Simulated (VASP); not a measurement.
# BaTiO3 (Pm-3m) in VASP: single point with PBE

Aim: the single point of BaTiO3 with PBE.

Program: VASP 6.6.1. These are calculated values, not measurements. Logs are shortened: lines on timing, memory, paths and dates and some standing lists are left out, and cuts for length are marked.

### 1 The cell of the first run

The structure is cubic, space group Pm-3m (No. 221). Conventional cell: a = 4.019 Å, b = 4.019 Å, c = 4.019 Å, α = 90.00°, β = 90.00°, γ = 90.00°. Within 3.7 Å of Ba (site symmetry m-3m) lie 12 O at 2.84 Å and 8 Ti at 3.48 Å. Ti (site symmetry m-3m) has 6 O at 2.01 Å within 2.7 Å. O (site symmetry 4/mmm) has 2 Ti at 2.01 Å within 2.7 Å.

### 2 Single point, PBE

Contents of INCAR:

```
PREC = Accurate
ENCUT = 600
EDIFF = 1E-6
ISMEAR = 0
SIGMA = 0.02
LREAL = False
LASPH = True
NELM = 120
ALGO = Normal
ISIF = 2
LWAVE = False
LCHARG = True
GGA = PE
LELF = True
LVHAR = True
NBANDS = 28
GGA_COMPAT = False
```

Contents of KPOINTS:

```
regular mesh
0
Gamma
  8 8 8
```

Contents of POSCAR:

```
BaTiO3
1.0
    4.0194531619      0.0000000000      0.0000000000
    0.0000000000      4.0194531619      0.0000000000
    0.0000000000      0.0000000000      4.0194531619
Ba Ti O
1 1 3
Direct
    0.0000000000      0.0000000000      0.0000000000
    0.5000000000      0.5000000000      0.5000000000
    0.5000000000      0.5000000000      0.0000000000
    0.0000000000      0.5000000000      0.5000000000
    0.5000000000      0.0000000000      0.5000000000
```

Potentials or basis: VASP PAW PBE potentials, release 64 (Ba_sv, Ti_sv, O).

The run is started by

```console
> cat potpaw_PBE.64/Ba_sv/POTCAR potpaw_PBE.64/Ti_sv/POTCAR potpaw_PBE.64/O/POTCAR > POTCAR
> mpirun -np 1 vasp_std > vasp.out
```

OUTCAR:

```text
PREC = Accurate
   ENCUT = 600
   EDIFF = 1E-6
   ISMEAR = 0
   LREAL = False
   LASPH = True
   NELM = 120
   ISIF = 2
   GGA = PE

 ion  position               nearest neighbor table
   1  0.000  0.000  0.000-   3 2.84   4 2.84   5 2.84   4 2.84   5 2.84   3 2.84   4 2.84   4 2.84
                             3 2.84   5 2.84   5 2.84   3 2.84   2 3.48   2 3.48   2 3.48   2 3.48
   2  0.500  0.500  0.500-   3 2.01   4 2.01   5 2.01   3 2.01   5 2.01   4 2.01   1 3.48   1 3.48
                             1 3.48   1 3.48   1 3.48   1 3.48   1 3.48   1 3.48
   3  0.500  0.500  0.000-   2 2.01   2 2.01   1 2.84   1 2.84   1 2.84   1 2.84
   4  0.000  0.500  0.500-   2 2.01   2 2.01   1 2.84   1 2.84   1 2.84   1 2.84
   5  0.500  0.000  0.500-   2 2.01   2 2.01   1 2.84   1 2.84   1 2.84   1 2.84

  LATTYP: Found a simple cubic cell.
 ALAT       =     4.0194531619

  Lattice vectors:

 A1 = (   4.0194531619,   0.0000000000,   0.0000000000)
 A2 = (   0.0000000000,   4.0194531619,   0.0000000000)
 A3 = (   0.0000000000,   0.0000000000,   4.0194531619)

Analysis of symmetry for initial positions (statically):
=====================================================================
 Subroutine PRICEL returns:
 Original cell was already a primitive cell.

 Routine SETGRP: Setting up the symmetry group for a
 simple cubic supercell.

 Subroutine GETGRP returns: Found 48 space group operations
 (whereof 48 operations were pure point group operations)
 out of a pool of 48 trial point group operations.

The static configuration has the point symmetry O_h .

Analysis of symmetry for dynamics (positions and initial velocities):
=====================================================================
 Subroutine PRICEL returns:
 Original cell was already a primitive cell.

 Routine SETGRP: Setting up the symmetry group for a
 simple cubic supercell.

 Subroutine GETGRP returns: Found 48 space group operations
 (whereof 48 operations were pure point group operations)
 out of a pool of 48 trial point group operations.

The dynamic configuration has the point symmetry O_h .

 Subroutine INISYM returns: Found 48 space group operations
 (whereof 48 operations are pure point group operations),
 and found     1 'primitive' translations

----------------------------------------------------------------------------------------

                                     Primitive cell

  volume of cell :      64.9383

  direct lattice vectors                    reciprocal lattice vectors
     4.019453162  0.000000000  0.000000000     0.248790062  0.000000000  0.000000000
     0.000000000  4.019453162  0.000000000     0.000000000  0.248790062  0.000000000
     0.000000000  0.000000000  4.019453162     0.000000000  0.000000000  0.248790062

  length of vectors
     4.019453162  4.019453162  4.019453162     0.248790062  0.248790062  0.248790062

  position of ions in fractional coordinates (direct lattice)
     0.000000000  0.000000000  0.000000000
     0.500000000  0.500000000  0.500000000
     0.500000000  0.500000000  0.000000000
     0.000000000  0.500000000  0.500000000
     0.500000000  0.000000000  0.500000000

  ion indices of the primitive-cell ions
   primitive index   ion index
                 1           1
                 2           2
                 3           3
                 4           4
                 5           5

----------------------------------------------------------------------------------------

 KPOINTS: regular mesh

Automatic generation of k-mesh.
 Grid dimensions read from file:
 generate k-points for:    8    8    8

 Generating k-lattice:

  Cartesian coordinates                     Fractional coordinates (reciprocal lattice)
     0.031098758  0.000000000  0.000000000     0.125000000  0.000000000  0.000000000
     0.000000000  0.031098758  0.000000000     0.000000000  0.125000000  0.000000000
     0.000000000  0.000000000  0.031098758     0.000000000  0.000000000  0.125000000

  Length of vectors
     0.031098758  0.031098758  0.031098758

  Shift w.r.t. Gamma in fractional coordinates (k-lattice)
     0.000000000  0.000000000  0.000000000

 Subroutine IBZKPT returns following result:
 ===========================================

 Found     35 irreducible k-points:

 Following reciprocal coordinates:
            Coordinates               Weight
  0.000000  0.000000  0.000000      1.000000
  0.125000  0.000000  0.000000      6.000000
  0.250000  0.000000  0.000000      6.000000
  0.375000  0.000000  0.000000      6.000000
  0.500000  0.000000  0.000000      3.000000
  0.125000  0.125000  0.000000     12.000000
[... 16 lines left out ...]
  0.375000  0.375000  0.125000     24.000000
  0.500000  0.375000  0.125000     24.000000
 [... further k-points ...]
   k-points           NKPTS =     35   k-points in BZ     NKDIM =     35   number of bands    NBANDS=     28
   number of dos      NEDOS =    301   number of ions     NIONS =      5
   total plane-waves  NPLWV =  32768
   dimension x,y,z NGX =    32 NGY =   32 NGZ =   32
   dimension x,y,z NGXF=    64 NGYF=   64 NGZF=   64
   ions per type =               1   1   3
   NGX,Y,Z   is equivalent  to a cutoff of  13.24, 13.24, 13.24 a.u.
   NGXF,Y,Z  is equivalent  to a cutoff of  26.47, 26.47, 26.47 a.u.
 SYSTEM =  unknown system
   PREC   = accura    normal or accurate (medium, high low for compatibility)
   ISTART =      0    job   : 0-new  1-cont  2-samecut
   ICHARG =      2    charge: 1-file 2-atom 10-const
   ISPIN  =      1    spin polarized calculation?
   LNONCOLLINEAR =      F non collinear calculations
   LSORBIT =      F    spin-orbit coupling
   LASPH  =      T    aspherical Exc in radial PAW
   ENCUT  =  600.0 eV  44.10 Ry    6.64 a.u.   8.03  8.03  8.03*2*pi/ulx,y,z
   NELM   =    120;   NELMIN=  2; NELMDL= -5     # of ELM steps
   EDIFF  = 0.1E-05   stopping-criterion for ELM
   LREAL  =      F    real-space projection
   EDIFFG = 0.1E-04   stopping-criterion for IOM
   NSW    =      0    number of steps for IOM
   IBRION =     -1    ionic relax: 0-MD 1-quasi-New 2-CG
   NFREE  =      0    steps in history (QN), initial steepest desc. (CG)
   ISIF   =      2    stress and relaxation
   ISYM   =      2    0-nonsym 1-usesym 2-fastsym
   POTIM  = 0.5000    time-step for ionic-motion
   TEBEG  =    0.0;   TEEND  =   0.0 temperature during run
   PSTRESS=    0.0 pullay stress
   NELECT =      40.0000    total number of electrons
   NUPDOWN=      -1.0000    fix difference up-down
   EMIN   =  10.00;   EMAX   =-10.00  energy-range for DOS
   EFERMI =   0.00;   METHOD = LEGACY
   ISMEAR =     0;   SIGMA  =   0.02  broadening in eV -4-tet -1-fermi 0-gaus
   EFERMI_NEDOS =   21; number of points for ismear=-14 and -15
   IALGO  =     38    algorithm
   IMIX   =      4    mixing-type and parameters
     AMIX     =   0.40;   BMIX     =  1.00
     AMIX_MAG =   1.60;   BMIX_MAG =  1.00
  volume/ion in A,a.u.               =      12.99        87.65
  Fermi-wavevector in a.u.,A,eV,Ry     =   1.392925  2.632247 26.398584  1.940241
  Thomas-Fermi vector in A             =   2.516621
   LORBIT       =      0    0 simple, 1 ext, 2 COOP (PROOUT), +10 PAW based schemes
   GGA     = PE    functional components
   LHFCALC =     F    Hartree Fock is set to
   AEXX    =    0.0000 exact exchange contribution
   IVDW    =     0    specifies the selected vdW correction
   LEPSILON=     F    determine dielectric tensor
   LRPA    =     F    only Hartree local field effects (RPA)
 non-spin polarized calculation
 Gauss-broadening in eV      SIGMA  =   0.02
  energy-cutoff  :      600.00
  volume of cell :       64.94
 maximum number of plane-waves:      2216
   NGX = 17   NGY = 17   NGZ = 17

 number of electron      40.0000005 magnetization

 Free energy of the ion-electron system (eV)
  ---------------------------------------------------
  ext. energy  EPLUGINS =         0.00000000
  ---------------------------------------------------
  free energy    TOTEN  =       -39.98849548 eV

  energy without entropy =      -39.98849548  energy(sigma->0) =      -39.98849548

 E-fermi :   3.9795     XC(G=0): -11.1931

 val. band max:        3.7350276367   @ k =   0.5000   0.5000   0.5000
 cond. band min:       5.4552432310   @ k =   0.0000   0.0000   0.0000
 fundamental gap:      1.7202155944
 Fermi energy:         3.9794684155

 k-point     1 :       0.0000    0.0000    0.0000
  band No.  band energies     occupation
      1     -52.9558      2.00000
      2     -29.1603      2.00000
      3     -29.1603      2.00000
      4     -29.1603      2.00000
      5     -21.1069      2.00000
      6     -13.1290      2.00000
[... 20 lines left out ...]
     27       8.7726      0.00000
     28      10.9822      0.00000

 k-point     2 :       0.1250    0.0000    0.0000
  band No.  band energies     occupation
      1     -52.9557      2.00000
      2     -29.1675      2.00000
      3     -29.1600      2.00000
      4     -29.1600      2.00000
      5     -21.0909      2.00000
      6     -13.1345      2.00000
[... 20 lines left out ...]
     27       9.0759      0.00000
     28      11.3547      0.00000

 k-point     3 :       0.2500    0.0000    0.0000
  band No.  band energies     occupation
      1     -52.9553      2.00000
      2     -29.1848      2.00000
      3     -29.1594      2.00000
      4     -29.1594      2.00000
      5     -21.0519      2.00000
      6     -13.1912      2.00000
[... 20 lines left out ...]
     27       9.8736      0.00000
     28      12.0458      0.00000

 k-point     4 :       0.3750    0.0000    0.0000
  band No.  band energies     occupation
      1     -52.9550      2.00000
      2     -29.2021      2.00000
      3     -29.1587      2.00000
      4     -29.1587      2.00000
      5     -21.0121      2.00000
      6     -13.2877      2.00000
[... 20 lines left out ...]
     27      10.8128      0.00000
     28      11.9305      0.00000

 k-point     5 :       0.5000    0.0000    0.0000
  band No.  band energies     occupation
      1     -52.9549      2.00000
      2     -29.2092      2.00000
      3     -29.1584      2.00000
      4     -29.1584      2.00000
      5     -20.9954      2.00000
      6     -13.3341      2.00000
[... 20 lines left out ...]
     27      11.2648      0.00000
     28      11.8819      0.00000

 k-point     6 :       0.1250    0.1250    0.0000
  band No.  band energies     occupation
      1     -52.9555      2.00000
      2     -29.1674      2.00000
      3     -29.1670      2.00000
      4     -29.1597      2.00000
      5     -21.0757      2.00000
      6     -13.1269      2.00000
[... 463 lines left out ...]
      5     -20.9630      2.00000
      6     -13.0051      2.00000
[... 20 lines left out ...]
     27      11.7612      0.00000
     28      12.2109      0.00000

 k-point    22 :       0.5000    0.2500    0.1250
  band No.  band energies     occupation
      1     -52.9543      2.00000
      2     -29.2073      2.00000
      3     -29.1821      2.00000
      4     -29.1645      2.00000
      5     -20.9497      2.00000
      6     -13.0095      2.00000
[... 20 lines left out ...]
     27      12.0174      0.00000
     28      12.1701      0.00000

 k-point    23 :       0.3750    0.3750    0.1250
  band No.  band energies     occupation
      1     -52.9541      2.00000
      2     -29.1994      2.00000
      3     -29.1991      2.00000
      4     -29.1642      2.00000
      5     -20.9357      2.00000
      6     -12.8535      2.00000
[... 20 lines left out ...]
     27      11.9215      0.00000
     28      12.5413      0.00000

 k-point    24 :       0.5000    0.3750    0.1250
  band No.  band energies     occupation
      1     -52.9539      2.00000
      2     -29.2062      2.00000
      3     -29.1988      2.00000
      4     -29.1639      2.00000
      5     -20.9244      2.00000
      6     -12.7982      2.00000
[... 20 lines left out ...]
     27      11.8656      0.00000
     28      12.6595      0.00000

 [... further k-points ...]

------------------------ aborting loop because EDIFF is reached ----------------------------------------

  FORCE on cell =-STRESS in cart. coord.  units (eV):
  Direction    XX          YY          ZZ          XY          YZ          ZX
  --------------------------------------------------------------------------------------
  -------------------------------------------------------------------------------------
  Total        0.6182981      0.6182981      0.6182981      0.0000000      0.0000000      0.0000000
  in kB       15.2548367     15.2548367     15.2548367      0.0000000      0.0000000      0.0000000
  external PRESSURE =      15.2548367 kB  Pullay stress =       0.0000000 kB

 VOLUME and BASIS-vectors are now :
 -----------------------------------------------------------------------------
  energy-cutoff  :      600.00
  volume of cell :       64.94
      direct lattice vectors                 reciprocal lattice vectors
     4.019453162  0.000000000  0.000000000     0.248790062  0.000000000  0.000000000
     0.000000000  4.019453162  0.000000000     0.000000000  0.248790062  0.000000000
     0.000000000  0.000000000  4.019453162     0.000000000  0.000000000  0.248790062

 POSITION                                       TOTAL-FORCE (eV/Angst)
 -----------------------------------------------------------------------------------
      0.00000      0.00000      0.00000         0.000000      0.000000      0.000000
      2.00973      2.00973      2.00973         0.000000      0.000000      0.000000
      2.00973      2.00973      0.00000         0.000000      0.000000      0.000000
      0.00000      2.00973      2.00973         0.000000      0.000000      0.000000
      2.00973      0.00000      2.00973         0.000000      0.000000      0.000000
 -----------------------------------------------------------------------------------
    total drift:                                0.000000     -0.000000     -0.000000

  FREE ENERGIE OF THE ION-ELECTRON SYSTEM (eV)
  ---------------------------------------------------
  free  energy   TOTEN  =       -39.9884954806 eV

  energy  without entropy=      -39.9884954806  energy(sigma->0) =      -39.98849548
```

Wall time 72 s (1 thread of Intel Xeon 8481C, shared host); peak memory 0.23 GiB.

What came out:

| Property | Result |
| --- | --- |
| Free energy | -39.9885 eV |
| Pressure | 1.5 GPa |
| Band gap on the k mesh | 1.72 eV (least direct gap 1.88 eV) |

Caveat: spin-orbit coupling is left out, which moves the levels of the heavy elements. A k mesh can miss the band edges.
